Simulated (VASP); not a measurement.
Here is a VASP 6.6.1 calculation.

File POSCAR:

```
Ge
1.0
    1.7853927867     -5.6636327071      0.0000000000
    1.7853927867      5.6636327071      0.0000000000
    0.0000000000      0.0000000000      4.7250878585
Ge
4
Direct
    0.0980000000      0.9020000000      0.9100000000
    0.5980000000      0.4020000000      0.5900000000
    0.9020000000      0.0980000000      0.0900000000
    0.4020000000      0.5980000000      0.4100000000
```

The input INCAR.step1:

```
PREC     = Accurate       # precision mode
ENCUT    = 520            # plane-wave cutoff, eV
ISMEAR   = 0              # smearing method
SIGMA    = 0.1            # smearing width, eV
LREAL    = False          # projectors in reciprocal space
LASPH    = True           # aspherical terms in the spheres
NELM     = 60             # most SCF steps
NBANDS   = 36             # bands
GGA      = PE             # functional
ALGO     = Normal         # electronic algorithm
EDIFF    = 1E-4           # SCF threshold, eV
LWAVE    = True           # write WAVECAR
LCHARG   = False          # write CHGCAR
```

Contents of INCAR.step2:

```
PREC     = Accurate       # precision mode
ENCUT    = 520            # plane-wave cutoff, eV
EDIFF    = 1E-6           # SCF threshold, eV
ISMEAR   = 0              # smearing method
SIGMA    = 0.1            # smearing width, eV
LREAL    = False          # projectors in reciprocal space
LASPH    = True           # aspherical terms in the spheres
NELM     = 60             # most SCF steps
ALGO     = Normal         # electronic algorithm
ISIF     = 2              # what is computed and relaxed
LWAVE    = False          # write WAVECAR
LCHARG   = False          # write CHGCAR
METAGGA  = R2SCAN         # meta-GGA
LMIXTAU  = True         
NBANDS   = 36             # bands
ISTART   = 1
```

The input KPOINTS:

```
regular mesh
0
Gamma
  6 6 4
```

Potentials or basis: VASP PAW PBE potentials, release 64 (Ge_d).

The run is started by

```sh
$ cat potpaw_PBE.64/Ge_d/POTCAR > POTCAR
$ cp INCAR.step1 INCAR
$ mpirun -np 1 vasp_std > vasp.out
$ cp INCAR.step2 INCAR
$ mpirun -np 1 vasp_std > vasp.out
```

Problem. Predict the band gap on the k mesh.

Solution. Zero (bands 28 and 29 overlap by 1.62 eV).

Problem. What does it give for the pressure?

Solution. 7.9 GPa.

Problem. What does it give for the largest force?

Solution. 1.040 eV/Å.

Forces on the atoms (eV/Å):
```
Ge   0.000 -0.478  0.924
Ge   0.000 -0.478 -0.924
Ge   0.000  0.478 -0.924
Ge   0.000  0.478  0.924
```

Caveat: the stress differs along the axes, from 0 to 15 GPa; the PAW data sets were made with another functional, which shifts forces and pressure a little.

Run time: the r2SCAN single point behind this (4 atoms in its input) needed 8.3 min of wall time on one MPI rank of Intel Xeon Platinum 8488C (Sapphire Rapids). The host was shared with other jobs, which can slow a run.
